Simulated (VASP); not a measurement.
A run of VASP 6.6.1 is set up as follows.

File INCAR:

```
  PREC = Accurate
  ENCUT = 600
  EDIFF = 1E-6
  ISMEAR = 0
  SIGMA = 0.01
  LREAL = False
  LASPH = True
  NELM = 120
  ALGO = Normal
  ISIF = 2
  LWAVE = False
  LCHARG = False
  NBANDS = 16
  GGA_COMPAT = False
```

The input KPOINTS:

```
Automatic mesh
0
Gamma
  12 12 4
```

Contents of POSCAR:

```
BN
1.0
    2.4889488087      0.0000000000      0.0000000000
   -1.2444744044      2.1554928971      0.0000000000
    0.0000000000      0.0000000000      6.4930908440
B N
2 2
Direct
    0.3333333333      0.6666666667      0.2500000000
    0.6666666667      0.3333333333      0.7500000000
    0.3333333333      0.6666666667      0.7500000000
    0.6666666667      0.3333333333      0.2500000000
```

Potentials or basis: VASP PAW LDA potentials, release 64 (B, N).

Launch:

```sh
$ cat potpaw_LDA.64/B/POTCAR potpaw_LDA.64/N/POTCAR > POTCAR
$ mpirun -np 1 vasp_std > vasp.out
```

Question: What does it give for the band gap on the k mesh?

Answer: 4.05 eV (least direct gap 4.47 eV).

Question: Predict the pressure.

Answer: 0.3 GPa.

Stress tensor (GPa, compression positive):
```
 0.56  0.00  0.00
 0.00  0.56  0.00
 0.00  0.00 -0.27
```

A k mesh can miss the band edges. As with any semilocal functional, this LDA gap is likely too small.

Time and hardware: the LDA single point behind this (4 atoms in its input) needed 26 s of wall time on one MPI rank of Intel Xeon 8481C. The host was shared with other jobs, which can slow a run.
